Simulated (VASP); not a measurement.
# P (Im-3m) in VASP: notebook

The runs below take P through electric field gradients, with PBEsol, LDA.

Everything below comes from runs of VASP 6.6.1. Logs are shortened: lines on timing, memory, paths and dates and some standing lists are left out, and cuts for length are marked.

## 1. The cell of the first run

It takes space group Im-3m (No. 229, cubic). Conventional cell: a = 3.014 Å, b = 3.014 Å, c = 3.014 Å, α = 90.00°, β = 90.00°, γ = 90.00°. Within 3.4 Å of P (site symmetry m-3m) lie 14 P at 2.61 to 3.01 Å.

This isn't the form of P at room conditions, which is orthorhombic.

## 2. Electric field gradients, PBEsol (13.69 Å³/atom)

INCAR reads:

```
ALGO     = Normal         # electronic algorithm
EDIFF    = 1E-8           # SCF threshold, eV
ENCUT    = 400            # plane-wave cutoff, eV
GGA      = PS             # functional
GGA_COMPAT= F            
ISIF     = 2              # what is computed and relaxed
ISMEAR   = -1             # smearing method
LASPH    = T              # aspherical terms in the spheres
LCHARG   = F              # write CHGCAR
LEFG     = T            
LREAL    = F              # projectors in reciprocal space
LWAVE    = F              # write WAVECAR
NBANDS   = 8              # bands
NELM     = 120            # most SCF steps
PREC     = Accurate       # precision mode
SIGMA    = 0.03           # smearing width, eV
```

KPOINTS reads:

```
k-points
0
Gamma
  16 16 16
```

POSCAR reads:

```
P
1.0
   -1.5069490190      1.5069490190      1.5069490190
    1.5069490190     -1.5069490190      1.5069490190
    1.5069490190      1.5069490190     -1.5069490190
P
1
Direct
    0.0000000000      0.0000000000      0.0000000000
```

Potentials or basis: VASP PAW PBE potentials, release 64 (P).

Started as:

```
$ cat potpaw_PBE.64/P/POTCAR > POTCAR
$ mpirun -np 1 vasp_std > vasp.out
```

OUTCAR:

```text
EDIFF = 1E-8
   ENCUT = 400
   GGA = PS
   ISIF = 2
   ISMEAR = -1
   LASPH = T
   LREAL = F
   NELM = 120
   PREC = Accurate

 ion  position               nearest neighbor table
   1  0.000  0.000  0.000-

  LATTYP: Found a body centered cubic cell.
 ALAT       =     3.0138980380

  Lattice vectors:

 A1 = (  -1.5069490190,   1.5069490190,   1.5069490190)
 A2 = (   1.5069490190,  -1.5069490190,   1.5069490190)
 A3 = (   1.5069490190,   1.5069490190,  -1.5069490190)

Analysis of symmetry for initial positions (statically):
=====================================================================
 Subroutine PRICEL returns:
 Original cell was already a primitive cell.

 Routine SETGRP: Setting up the symmetry group for a
 body centered cubic supercell.

 Subroutine GETGRP returns: Found 48 space group operations
 (whereof 48 operations were pure point group operations)
 out of a pool of 48 trial point group operations.

The static configuration has the point symmetry O_h .

Analysis of symmetry for dynamics (positions and initial velocities):
=====================================================================
 Subroutine PRICEL returns:
 Original cell was already a primitive cell.

 Routine SETGRP: Setting up the symmetry group for a
 body centered cubic supercell.

 Subroutine GETGRP returns: Found 48 space group operations
 (whereof 48 operations were pure point group operations)
 out of a pool of 48 trial point group operations.

The dynamic configuration has the point symmetry O_h .

 Subroutine INISYM returns: Found 48 space group operations
 (whereof 48 operations are pure point group operations),
 and found     1 'primitive' translations

----------------------------------------------------------------------------------------

                                     Primitive cell

  volume of cell :      13.6885

  direct lattice vectors                    reciprocal lattice vectors
    -1.506949019  1.506949019  1.506949019     0.000000000  0.331796228  0.331796228
     1.506949019 -1.506949019  1.506949019     0.331796228  0.000000000  0.331796228
     1.506949019  1.506949019 -1.506949019     0.331796228  0.331796228  0.000000000

  length of vectors
     2.610112265  2.610112265  2.610112265     0.469230725  0.469230725  0.469230725

  position of ions in fractional coordinates (direct lattice)
     0.000000000  0.000000000  0.000000000

  ion indices of the primitive-cell ions
   primitive index   ion index
                 1           1

----------------------------------------------------------------------------------------

 KPOINTS: k-points

Automatic generation of k-mesh.
 Grid dimensions read from file:
 generate k-points for:   16   16   16

 Generating k-lattice:

  Cartesian coordinates                     Fractional coordinates (reciprocal lattice)
     0.000000000  0.020737264  0.020737264     0.062500000  0.000000000  0.000000000
     0.020737264  0.000000000  0.020737264     0.000000000  0.062500000  0.000000000
     0.020737264  0.020737264  0.000000000     0.000000000  0.000000000  0.062500000

  Length of vectors
     0.029326920  0.029326920  0.029326920

  Shift w.r.t. Gamma in fractional coordinates (k-lattice)
     0.000000000  0.000000000  0.000000000

 Subroutine IBZKPT returns following result:
 ===========================================

 Found    145 irreducible k-points:

 Following reciprocal coordinates:
            Coordinates               Weight
  0.000000  0.000000  0.000000      1.000000
  0.062500  0.000000  0.000000     12.000000
  0.125000  0.000000  0.000000     12.000000
  0.187500  0.000000  0.000000     12.000000
  0.250000  0.000000  0.000000     12.000000
  0.312500  0.000000  0.000000     12.000000
[... 16 lines left out ...]
  0.187500  0.187500  0.000000     24.000000
  0.250000  0.187500  0.000000     48.000000
 [... further k-points ...]
   k-points           NKPTS =    145   k-points in BZ     NKDIM =    145   number of bands    NBANDS=      8
   number of dos      NEDOS =    301   number of ions     NIONS =      1
   total plane-waves  NPLWV =   5832
   dimension x,y,z NGX =    18 NGY =   18 NGZ =   18
   dimension x,y,z NGXF=    36 NGYF=   36 NGZF=   36
   ions per type =               1
   NGX,Y,Z   is equivalent  to a cutoff of  11.46, 11.46, 11.46 a.u.
   NGXF,Y,Z  is equivalent  to a cutoff of  22.93, 22.93, 22.93 a.u.
 SYSTEM =  unknown system
   PREC   = accura    normal or accurate (medium, high low for compatibility)
   ISTART =      0    job   : 0-new  1-cont  2-samecut
   ICHARG =      2    charge: 1-file 2-atom 10-const
   ISPIN  =      1    spin polarized calculation?
   LNONCOLLINEAR =      F non collinear calculations
   LSORBIT =      F    spin-orbit coupling
   LASPH  =      T    aspherical Exc in radial PAW
   ENCUT  =  400.0 eV  29.40 Ry    5.42 a.u.   4.26  4.26  4.26*2*pi/ulx,y,z
   NELM   =    120;   NELMIN=  2; NELMDL= -5     # of ELM steps
   EDIFF  = 0.1E-07   stopping-criterion for ELM
   LREAL  =      F    real-space projection
   EDIFFG = 0.1E-06   stopping-criterion for IOM
   NSW    =      0    number of steps for IOM
   IBRION =     -1    ionic relax: 0-MD 1-quasi-New 2-CG
   NFREE  =      0    steps in history (QN), initial steepest desc. (CG)
   ISIF   =      2    stress and relaxation
   ISYM   =      2    0-nonsym 1-usesym 2-fastsym
   POTIM  = 0.5000    time-step for ionic-motion
   TEBEG  =    0.0;   TEEND  =   0.0 temperature during run
   PSTRESS=    0.0 pullay stress
   NELECT =       5.0000    total number of electrons
   NUPDOWN=      -1.0000    fix difference up-down
   EMIN   =  10.00;   EMAX   =-10.00  energy-range for DOS
   EFERMI =   0.00;   METHOD = LEGACY
   ISMEAR =    -1;   SIGMA  =   0.03  broadening in eV -4-tet -1-fermi 0-gaus
   EFERMI_NEDOS =   21; number of points for ismear=-14 and -15
   IALGO  =     38    algorithm
   IMIX   =      4    mixing-type and parameters
     AMIX     =   0.40;   BMIX     =  1.00
     AMIX_MAG =   1.60;   BMIX_MAG =  1.00
  volume/ion in A,a.u.               =      13.69        92.37
  Fermi-wavevector in a.u.,A,eV,Ry     =   1.170253  2.211457 18.633058  1.369491
  Thomas-Fermi vector in A             =   2.306714
   LORBIT       =      0    0 simple, 1 ext, 2 COOP (PROOUT), +10 PAW based schemes
   GGA     = PS    functional components
   LHFCALC =     F    Hartree Fock is set to
   AEXX    =    0.0000 exact exchange contribution
   IVDW    =     0    specifies the selected vdW correction
   LEPSILON=     F    determine dielectric tensor
   LRPA    =     F    only Hartree local field effects (RPA)
 non-spin polarized calculation
  energy-cutoff  :      400.00
  volume of cell :       13.69
 maximum number of plane-waves:       258
 NGX is ok and might be reduce to    18
   NGX =  9   NGY =  9   NGZ =  9

 number of electron       4.9999998 magnetization

 Free energy of the ion-electron system (eV)
  ---------------------------------------------------
  ext. energy  EPLUGINS =         0.00000000
  ---------------------------------------------------
  free energy    TOTEN  =        -5.21650953 eV

  energy without entropy =       -5.21437829  energy(sigma->0) =       -5.21544391

 E-fermi :  10.5357     XC(G=0): -11.8057

 val. band max:       10.5179449548   @ k =   0.1875   0.1250   0.0000
 cond. band min:      10.5705739072   @ k =   0.1875   0.1875   0.1250
 fundamental gap:      0.0526289523
 Fermi energy:        10.5357310002

 k-point     1 :       0.0000    0.0000    0.0000
  band No.  band energies     occupation
      1      -6.3465      2.00000
      2      18.0974      0.00000
      3      18.0974      0.00000
      4      18.0974      0.00000
      5      22.6701      0.00000
      6      22.6701      0.00000
      7      22.6701      0.00000
      8      26.6718      0.00000

 k-point     2 :       0.0625    0.0000    0.0000
  band No.  band energies     occupation
      1      -6.2252      2.00000
      2      17.2617      0.00000
      3      17.6127      0.00000
      4      18.0128      0.00000
      5      22.3112      0.00000
      6      22.8330      0.00000
      7      23.3679      0.00000
      8      25.8990      0.00000

 k-point     3 :       0.1250    0.0000    0.0000
  band No.  band energies     occupation
      1      -5.8618      2.00000
      2      15.3120      0.00000
      3      16.6357      0.00000
      4      17.7710      0.00000
      5      21.4707      0.00000
      6      22.5629      0.00000
      7      24.9789      0.00000
      8      25.4392      0.00000

 k-point     4 :       0.1875    0.0000    0.0000
  band No.  band energies     occupation
      1      -5.2583      2.00000
      2      12.9153      0.00000
      3      15.6312      0.00000
      4      17.4120      0.00000
      5      20.5014      0.00000
      6      21.6388      0.00000
      7      25.9551      0.00000
      8      26.4023      0.00000

 k-point     5 :       0.2500    0.0000    0.0000
  band No.  band energies     occupation
      1      -4.4182      2.00000
      2      10.4080      1.97207
      3      14.7519      0.00000
      4      17.0006      0.00000
      5      19.5985      0.00000
      6      20.6904      0.00000
      7      26.7813      0.00000
      8      26.8338      0.00000
[... 177 lines left out ...]
 k-point    22 :       0.4375    0.1250    0.0000
  band No.  band energies     occupation
      1       0.7690      2.00000
      2       2.6583      2.00000
      3      10.7816      0.00055
      4      14.3947      0.00000
      5      19.4245      0.00000
      6      21.9292      0.00000
      7      28.7730      0.00000
      8      28.8054      0.00000

 k-point    23 :       0.1875    0.1875    0.0000
  band No.  band energies     occupation
      1      -3.1100      2.00000
      2       9.2081      2.00000
      3      10.7591      0.00117
      4      15.0763      0.00000
      5      20.8140      0.00000
      6      22.5483      0.00000
      7      26.4033      0.00000
      8      27.9738      0.00000

 k-point    24 :       0.2500    0.1875    0.0000
  band No.  band energies     occupation
      1      -1.9394      2.00000
      2       7.3270      2.00000
      3       9.6276      2.00000
      4      14.5501      0.00000
      5      20.7300      0.00000
      6      22.8492      0.00000
      7      26.8413      0.00000
      8      28.9799      0.00000

 [... further k-points ...]

------------------------ aborting loop because EDIFF is reached ----------------------------------------

  FORCE on cell =-STRESS in cart. coord.  units (eV):
  Direction    XX          YY          ZZ          XY          YZ          ZX
  --------------------------------------------------------------------------------------
  -------------------------------------------------------------------------------------
  Total        0.0203740      0.0203740      0.0203740      0.0000000      0.0000000      0.0000000
  in kB        2.3846860      2.3846860      2.3846860      0.0000000      0.0000000      0.0000000
  external PRESSURE =       2.3846860 kB  Pullay stress =       0.0000000 kB

 VOLUME and BASIS-vectors are now :
 -----------------------------------------------------------------------------
  energy-cutoff  :      400.00
  volume of cell :       13.69
      direct lattice vectors                 reciprocal lattice vectors
    -1.506949019  1.506949019  1.506949019     0.000000000  0.331796228  0.331796228
     1.506949019 -1.506949019  1.506949019     0.331796228  0.000000000  0.331796228
     1.506949019  1.506949019 -1.506949019     0.331796228  0.331796228  0.000000000

 POSITION                                       TOTAL-FORCE (eV/Angst)
 -----------------------------------------------------------------------------------
      0.00000      0.00000      0.00000         0.000000     -0.000000      0.000000
 -----------------------------------------------------------------------------------
    total drift:                                0.000000     -0.000000      0.000000

  FREE ENERGIE OF THE ION-ELECTRON SYSTEM (eV)
  ---------------------------------------------------
  free  energy   TOTEN  =        -5.2165095267 eV

  energy  without entropy=       -5.2143782901  energy(sigma->0) =       -5.21544391

 Electric field gradients (V/A^2)
---------------------------------------------------------------------
 ion       V_xx      V_yy      V_zz      V_xy      V_xz      V_yz
---------------------------------------------------------------------
   1       0.000    -0.000    -0.000    -0.001    -0.001    -0.001
---------------------------------------------------------------------

 Electric field gradients after diagonalization (V/A^2)
 (convention: |V_zz| > |V_xx| > |V_yy|)
----------------------------------------------------------------------
 ion       V_xx      V_yy      V_zz     asymmetry (V_yy - V_xx)/ V_zz
----------------------------------------------------------------------
   1       0.001     0.001    -0.001       0.000
----------------------------------------------------------------------

           NMR quadrupolar parameters

 Cq : quadrupolar parameter    Cq=e*Q*V_zz/h
 eta: asymmetry parameters     (V_yy - V_xx)/ V_zz
 Q  : nuclear electric quadrupole moment in mb (millibarn)
----------------------------------------------------------------------
 ion       Cq(MHz)       eta       Q (mb)
----------------------------------------------------------------------
   1      -0.000       0.000       1.000
----------------------------------------------------------------------
```

It took 19 s on 1 thread of Intel Xeon (Emerald Rapids), shared host; peak memory 0.12 GiB.

Results:

| Item | Value |
| --- | --- |
| Free energy | -5.2165 eV |
| Pressure | 0.2 GPa |
| Band gap on the k mesh | zero (an odd number of electrons rules out a gap without spin polarisation) |
| Largest electric field gradient by atom | under 0.05 V/Å² on every atom |

Caveat: the PAW data sets were made with another functional, which shifts forces and pressure a little; an odd number of electrons without spin polarisation forces a metal; a magnetic or distorted state may lie lower.

## 3. Electric field gradients, LDA

This run uses another cell than the first one, of 14.26 Å³/atom.

INCAR reads:

```
SYSTEM = P
PREC     = Accurate       ! precision mode
ENCUT    = 400            ! plane-wave cutoff, eV
EDIFF    = 1E-8           ! SCF threshold, eV
ISMEAR   = -1             ! smearing method
SIGMA    = 0.03           ! smearing width, eV
LREAL    = .FALSE.        ! projectors in reciprocal space
LASPH    = .TRUE.         ! aspherical terms in the spheres
NELM     = 120            ! most SCF steps
ALGO     = Normal         ! electronic algorithm
ISIF     = 2              ! what is computed and relaxed
LWAVE    = .FALSE.        ! write WAVECAR
LCHARG   = .FALSE.        ! write CHGCAR
LEFG     = .TRUE.       
NBANDS   = 8              ! bands
GGA_COMPAT= .FALSE.
```

KPOINTS reads:

```
regular mesh
0
G
  16 16 16
  0 0 0
```

POSCAR reads:

```
P
1.0
   -1.5275947217      1.5275947217      1.5275947217
    1.5275947217     -1.5275947217      1.5275947217
    1.5275947217      1.5275947217     -1.5275947217
P
1
Direct
    0.0000000000      0.0000000000      0.0000000000
```

Potentials or basis: VASP PAW LDA potentials, release 64 (P).

Started as:

```
$ cat potpaw_LDA.64/P/POTCAR > POTCAR
$ mpirun -np 1 vasp_std > vasp.out
```

OUTCAR:

```text
SYSTEM = P
   PREC = Accurate
   ENCUT = 400
   EDIFF = 1E-8
   ISMEAR = -1
   LREAL = .FALSE.
   LASPH = .TRUE.
   NELM = 120
   ISIF = 2

 ion  position               nearest neighbor table
   1  0.000  0.000  0.000-

  LATTYP: Found a body centered cubic cell.
 ALAT       =     3.0551894434

  Lattice vectors:

 A1 = (  -1.5275947217,   1.5275947217,   1.5275947217)
 A2 = (   1.5275947217,  -1.5275947217,   1.5275947217)
 A3 = (   1.5275947217,   1.5275947217,  -1.5275947217)

[... 468 lines left out ...]
    total drift:                               -0.000000      0.000000      0.000000

  FREE ENERGIE OF THE ION-ELECTRON SYSTEM (eV)
  ---------------------------------------------------
  free  energy   TOTEN  =        -5.4636498009 eV

  energy  without entropy=       -5.4619977012  energy(sigma->0) =       -5.46282375

 Electric field gradients (V/A^2)
---------------------------------------------------------------------
 ion       V_xx      V_yy      V_zz      V_xy      V_xz      V_yz
---------------------------------------------------------------------
   1      -0.000    -0.000     0.000    -0.000    -0.000    -0.000
---------------------------------------------------------------------

 Electric field gradients after diagonalization (V/A^2)
 (convention: |V_zz| > |V_xx| > |V_yy|)
----------------------------------------------------------------------
 ion       V_xx      V_yy      V_zz     asymmetry (V_yy - V_xx)/ V_zz
----------------------------------------------------------------------
   1       0.000     0.000    -0.001       0.000
----------------------------------------------------------------------

           NMR quadrupolar parameters

 Cq : quadrupolar parameter    Cq=e*Q*V_zz/h
 eta: asymmetry parameters     (V_yy - V_xx)/ V_zz
 Q  : nuclear electric quadrupole moment in mb (millibarn)
----------------------------------------------------------------------
 ion       Cq(MHz)       eta       Q (mb)
----------------------------------------------------------------------
   1      -0.000       0.000       1.000
----------------------------------------------------------------------
```

stdout:

```text
POSCAR found type information on POSCAR P
 POSCAR found :  1 types and       1 ions
 scaLAPACK will be used
 LDA part: xc-table for (Slater(with rela. corr.)+CA(PZ))
 , standard interpolation
 POSCAR, INCAR and KPOINTS ok, starting setup
 FFT: planning ... GRIDC
 FFT: planning ... GRID_SOFT
 FFT: planning ... GRID
 WAVECAR not read
 entering main loop
ion   1
```

Wall time 8.1 s (1 thread of Intel Xeon 8481C, shared host); peak memory 0.11 GiB.

Results:

```
Free energy                             : -5.4636 eV
Pressure                                : -4.8 GPa
Band gap on the k mesh                  : zero (an odd number of electrons rules out a gap without spin polarisation)
Largest electric field gradient by atom : under 0.05 V/Å² on every atom
```

Caveat: the cell stands under tension; an odd number of electrons without spin polarisation forces a metal; a magnetic or distorted state may lie lower.

The gap in the log of VASP goes by the Fermi energy; the results here count the filled bands.